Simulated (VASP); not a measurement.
# Gd2O (antifluorite type) (Fm-3m) in VASP: single point with PBE

Aim: the single point of Gd2O (antifluorite type) with PBE.

All numbers are computed with VASP 6.6.1; they aren't measurements. Logs are shortened: lines on timing, memory, paths and dates and some standing lists are left out, and cuts for length are marked.

## (1) The cell of the first run

Symmetry: Fm-3m, No. 225, cubic system. The conventional cell has a = 5.865 Å, b = 5.865 Å, c = 5.865 Å, α = 90.00°, β = 90.00°, γ = 90.00°. Within 3.4 Å of Gd (site symmetry -43m) lie 4 O at 2.54 Å and 6 Gd at 2.93 Å. O (site symmetry m-3m) has 8 Gd at 2.54 Å within 3.4 Å.

## (2) Single point, PBE

The input, INCAR:

```
PREC = Accurate
ENCUT = 800
EDIFF = 1E-6
ISMEAR = -1
SIGMA = 0.06122561905347299
LREAL = False
LASPH = True
NELM = 300
ALGO = All
ISIF = 2
LWAVE = False
LCHARG = True
GGA = PE
LVHAR = True
NBANDS = 28
GGA_COMPAT = False
LMAXMIX = 6
ISEARCH = 1
KPAR = 4
```

The input, KPOINTS:

```
Automatic mesh
0
Gamma
  32 32 32
```

The input, POSCAR:

```
Gd2O
1.0
    0.0000000000      2.9326688477      2.9326688477
    2.9326688477      0.0000000000      2.9326688477
    2.9326688477      2.9326688477      0.0000000000
Gd O
2 1
Direct
    0.2500000000      0.2500000000      0.2500000000
    0.7500000000      0.7500000000      0.7500000000
    0.0000000000      0.0000000000      0.0000000000
```

Potentials or basis: VASP PAW PBE potentials, release 64 (Gd, O).

Started as:

```console
cat potpaw_PBE.64/Gd/POTCAR potpaw_PBE.64/O/POTCAR > POTCAR
mpirun -np 4 vasp_std > vasp.out
```

OUTCAR:

```text
PREC = Accurate
   ENCUT = 800
   EDIFF = 1E-6
   ISMEAR = -1
   LREAL = False
   LASPH = True
   NELM = 300
   ISIF = 2
   GGA = PE

 ion  position               nearest neighbor table
   1  0.250  0.250  0.250-   3 2.54   3 2.54   3 2.54   3 2.54   2 2.93   2 2.93   2 2.93   2 2.93
                             2 2.93   2 2.93
   2  0.750  0.750  0.750-   3 2.54   3 2.54   3 2.54   3 2.54   1 2.93   1 2.93   1 2.93   1 2.93
                             1 2.93   1 2.93
   3  0.000  0.000  0.000-   2 2.54   2 2.54   1 2.54   1 2.54   2 2.54   1 2.54   2 2.54   1 2.54

  LATTYP: Found a face centered cubic cell.
 ALAT       =     5.8653376954

  Lattice vectors:

 A1 = (   0.0000000000,   2.9326688477,   2.9326688477)
 A2 = (   2.9326688477,   0.0000000000,   2.9326688477)
 A3 = (   2.9326688477,   2.9326688477,   0.0000000000)

Analysis of symmetry for initial positions (statically):
=====================================================================
 Subroutine PRICEL returns:
 Original cell was already a primitive cell.

 Routine SETGRP: Setting up the symmetry group for a
 face centered cubic supercell.

 Subroutine GETGRP returns: Found 48 space group operations
 (whereof 48 operations were pure point group operations)
 out of a pool of 48 trial point group operations.

The static configuration has the point symmetry O_h .

Analysis of symmetry for dynamics (positions and initial velocities):
=====================================================================
 Subroutine PRICEL returns:
 Original cell was already a primitive cell.

 Routine SETGRP: Setting up the symmetry group for a
 face centered cubic supercell.

 Subroutine GETGRP returns: Found 48 space group operations
 (whereof 48 operations were pure point group operations)
 out of a pool of 48 trial point group operations.

The dynamic configuration has the point symmetry O_h .

 Subroutine INISYM returns: Found 48 space group operations
 (whereof 48 operations are pure point group operations),
 and found     1 'primitive' translations

----------------------------------------------------------------------------------------

                                     Primitive cell

  volume of cell :      50.4451

  direct lattice vectors                    reciprocal lattice vectors
     0.000000000  2.932668848  2.932668848    -0.170493167  0.170493167  0.170493167
     2.932668848  0.000000000  2.932668848     0.170493167 -0.170493167  0.170493167
     2.932668848  2.932668848  0.000000000     0.170493167  0.170493167 -0.170493167

  length of vectors
     4.147420058  4.147420058  4.147420058     0.295302828  0.295302828  0.295302828

  position of ions in fractional coordinates (direct lattice)
     0.250000000  0.250000000  0.250000000
     0.750000000  0.750000000  0.750000000
     0.000000000  0.000000000  0.000000000

  ion indices of the primitive-cell ions
   primitive index   ion index
                 1           1
                 2           2
                 3           3

----------------------------------------------------------------------------------------

 KPOINTS: Automatic mesh

Automatic generation of k-mesh.
 Grid dimensions read from file:
 generate k-points for:   32   32   32

 Generating k-lattice:

  Cartesian coordinates                     Fractional coordinates (reciprocal lattice)
    -0.005327911  0.005327911  0.005327911     0.031250000  0.000000000  0.000000000
     0.005327911 -0.005327911  0.005327911     0.000000000  0.031250000  0.000000000
     0.005327911  0.005327911 -0.005327911     0.000000000  0.000000000  0.031250000

  Length of vectors
     0.009228213  0.009228213  0.009228213

  Shift w.r.t. Gamma in fractional coordinates (k-lattice)
     0.000000000  0.000000000  0.000000000

 Subroutine IBZKPT returns following result:
 ===========================================

 Found    897 irreducible k-points:

 Following reciprocal coordinates:
            Coordinates               Weight
  0.000000  0.000000  0.000000      1.000000
  0.031250  0.000000  0.000000      8.000000
  0.062500  0.000000  0.000000      8.000000
  0.093750  0.000000  0.000000      8.000000
  0.125000  0.000000  0.000000      8.000000
  0.156250  0.000000  0.000000      8.000000
[... 16 lines left out ...]
  0.187500  0.031250  0.000000     24.000000
  0.218750  0.031250  0.000000     24.000000
 [... further k-points ...]
   k-points           NKPTS =    897   k-points in BZ     NKDIM =    897   number of bands    NBANDS=     28
   number of dos      NEDOS =    301   number of ions     NIONS =      3
   total plane-waves  NPLWV =  64000
   dimension x,y,z NGX =    40 NGY =   40 NGZ =   40
   dimension x,y,z NGXF=    80 NGYF=   80 NGZF=   80
   ions per type =               2   1
   NGX,Y,Z   is equivalent  to a cutoff of  16.03, 16.03, 16.03 a.u.
   NGXF,Y,Z  is equivalent  to a cutoff of  32.07, 32.07, 32.07 a.u.
 SYSTEM =  unknown system
   PREC   = accura    normal or accurate (medium, high low for compatibility)
   ISTART =      0    job   : 0-new  1-cont  2-samecut
   ICHARG =      2    charge: 1-file 2-atom 10-const
   ISPIN  =      1    spin polarized calculation?
   LNONCOLLINEAR =      F non collinear calculations
   LSORBIT =      F    spin-orbit coupling
   LASPH  =      T    aspherical Exc in radial PAW
   ENCUT  =  800.0 eV  58.80 Ry    7.67 a.u.   9.56  9.56  9.56*2*pi/ulx,y,z
   NELM   =    300;   NELMIN=  2; NELMDL= -5     # of ELM steps
   EDIFF  = 0.1E-05   stopping-criterion for ELM
   LREAL  =      F    real-space projection
   EDIFFG = 0.1E-04   stopping-criterion for IOM
   NSW    =      0    number of steps for IOM
   IBRION =     -1    ionic relax: 0-MD 1-quasi-New 2-CG
   NFREE  =      0    steps in history (QN), initial steepest desc. (CG)
   ISIF   =      2    stress and relaxation
   ISYM   =      2    0-nonsym 1-usesym 2-fastsym
   POTIM  = 0.5000    time-step for ionic-motion
   TEBEG  =    0.0;   TEEND  =   0.0 temperature during run
   PSTRESS=    0.0 pullay stress
   NELECT =      42.0000    total number of electrons
   NUPDOWN=      -1.0000    fix difference up-down
   EMIN   =  10.00;   EMAX   =-10.00  energy-range for DOS
   EFERMI =   0.00;   METHOD = LEGACY
   ISMEAR =    -1;   SIGMA  =   0.06  broadening in eV -4-tet -1-fermi 0-gaus
   EFERMI_NEDOS =   21; number of points for ismear=-14 and -15
   IALGO  =     58    algorithm
   IMIX   =      4    mixing-type and parameters
     AMIX     =   0.40;   BMIX     =  1.00
     AMIX_MAG =   1.60;   BMIX_MAG =  1.00
  volume/ion in A,a.u.               =      16.82       113.47
  Fermi-wavevector in a.u.,A,eV,Ry     =   1.540109  2.910385 32.272161  2.371937
  Thomas-Fermi vector in A             =   2.646243
   LORBIT       =      0    0 simple, 1 ext, 2 COOP (PROOUT), +10 PAW based schemes
   GGA     = PE    functional components
   LHFCALC =     F    Hartree Fock is set to
   AEXX    =    0.0000 exact exchange contribution
   IVDW    =     0    specifies the selected vdW correction
   LEPSILON=     F    determine dielectric tensor
   LRPA    =     F    only Hartree local field effects (RPA)
 non-spin polarized calculation
  energy-cutoff  :      800.00
  volume of cell :       50.45
 maximum number of plane-waves:      2651
   NGX = 19   NGY = 19   NGZ = 19

 number of electron      42.0000004 magnetization

 Free energy of the ion-electron system (eV)
  ---------------------------------------------------
  ext. energy  EPLUGINS =         0.00000000
  ---------------------------------------------------
  free energy    TOTEN  =       -18.04431221 eV

  energy without entropy =      -17.46113547  energy(sigma->0) =      -17.75272384

 E-fermi :   5.3236     XC(G=0): -11.9602

 val. band max:        5.3220803416   @ k =  -0.3125   0.4062   0.1250
 cond. band min:       5.3220145893   @ k =   0.5000   0.4375   0.0313
 fundamental gap:     -0.0000657523
 Fermi energy:         5.3236476035

 k-point     1 :       0.0000    0.0000    0.0000
  band No.  band energies     occupation
      1     -37.3107      2.00000
      2     -36.5073      2.00000
      3     -15.8607      2.00000
      4     -15.8607      2.00000
      5     -15.8607      2.00000
      6     -14.2314      2.00000
[... 20 lines left out ...]
     27       5.5173      0.07905
     28       5.5177      0.07879

 k-point     2 :       0.0312    0.0000    0.0000
  band No.  band energies     occupation
      1     -37.3088      2.00000
      2     -36.5092      2.00000
      3     -15.8594      2.00000
      4     -15.8579      2.00000
      5     -15.8579      2.00000
      6     -14.3650      2.00000
[... 20 lines left out ...]
     27       5.5180      0.07819
     28       5.5198      0.07616

 k-point     3 :       0.0625    0.0000    0.0000
  band No.  band energies     occupation
      1     -37.3029      2.00000
      2     -36.5148      2.00000
      3     -15.8559      2.00000
      4     -15.8494      2.00000
      5     -15.8494      2.00000
      6     -14.5324      2.00000
[... 20 lines left out ...]
     27       5.5207      0.07497
     28       5.5254      0.06963

 k-point     4 :       0.0937    0.0000    0.0000
  band No.  band energies     occupation
      1     -37.2932      2.00000
      2     -36.5243      2.00000
      3     -15.8514      2.00000
      4     -15.8353      2.00000
      5     -15.8353      2.00000
      6     -14.6972      2.00000
[... 578 lines left out ...]
     27       5.5591      0.04082
     28       5.5736      0.03236

 k-point    23 :       0.1875    0.0312    0.0000
  band No.  band energies     occupation
      1     -37.2477      2.00000
      2     -36.5683      2.00000
      3     -15.8770      2.00000
      4     -15.8148      2.00000
      5     -15.6963      2.00000
      6     -15.1151      2.00000
[... 20 lines left out ...]
     27       5.6102      0.01795
     28       5.6451      0.01021

 k-point    24 :       0.2187    0.0312    0.0000
  band No.  band energies     occupation
      1     -37.2251      2.00000
      2     -36.5903      2.00000
      3     -15.8959      2.00000
      4     -15.7871      2.00000
      5     -15.6553      2.00000
      6     -15.2200      2.00000
[... 20 lines left out ...]
     27       5.7047      0.00388
     28       5.8378      0.00044

 [... further k-points ...]
[... 5 lines left out ...]
  --------------------------------------------------------------------------------------
  -------------------------------------------------------------------------------------
  Total        0.0579981      0.0579981      0.0579981     -0.0000000      0.0000000      0.0000000
  in kB        1.8420672      1.8420672      1.8420672     -0.0000000      0.0000000      0.0000000
  external PRESSURE =       1.8420672 kB  Pullay stress =       0.0000000 kB

 VOLUME and BASIS-vectors are now :
 -----------------------------------------------------------------------------
  energy-cutoff  :      800.00
  volume of cell :       50.45
      direct lattice vectors                 reciprocal lattice vectors
     0.000000000  2.932668848  2.932668848    -0.170493167  0.170493167  0.170493167
     2.932668848  0.000000000  2.932668848     0.170493167 -0.170493167  0.170493167
     2.932668848  2.932668848  0.000000000     0.170493167  0.170493167 -0.170493167

 POSITION                                       TOTAL-FORCE (eV/Angst)
 -----------------------------------------------------------------------------------
      1.46633      1.46633      1.46633         0.000000      0.000000      0.000000
      4.39900      4.39900      4.39900        -0.000000      0.000000     -0.000000
      0.00000      0.00000      0.00000         0.000000     -0.000000      0.000000
 -----------------------------------------------------------------------------------
    total drift:                                0.000000     -0.000000      0.000000

  FREE ENERGIE OF THE ION-ELECTRON SYSTEM (eV)
  ---------------------------------------------------
  free  energy   TOTEN  =       -18.0443122063 eV

  energy  without entropy=      -17.4611381002  energy(sigma->0) =      -17.75272515
```

It took 29 min on 4 MPI ranks of Intel Xeon 6975P-C (Granite Rapids), shared host; peak memory 4.3 GiB.

What came out:

* Free energy: -18.0443 eV
* Pressure: 0.2 GPa
* Band gap on the k mesh: zero (bands 21 and 22 overlap by 0.13 eV)

Caveat: spin-orbit coupling is left out, which moves the levels of the heavy elements; the run has no spin polarisation; semilocal functionals describe open f shells poorly, which spoils levels, moments and volumes.
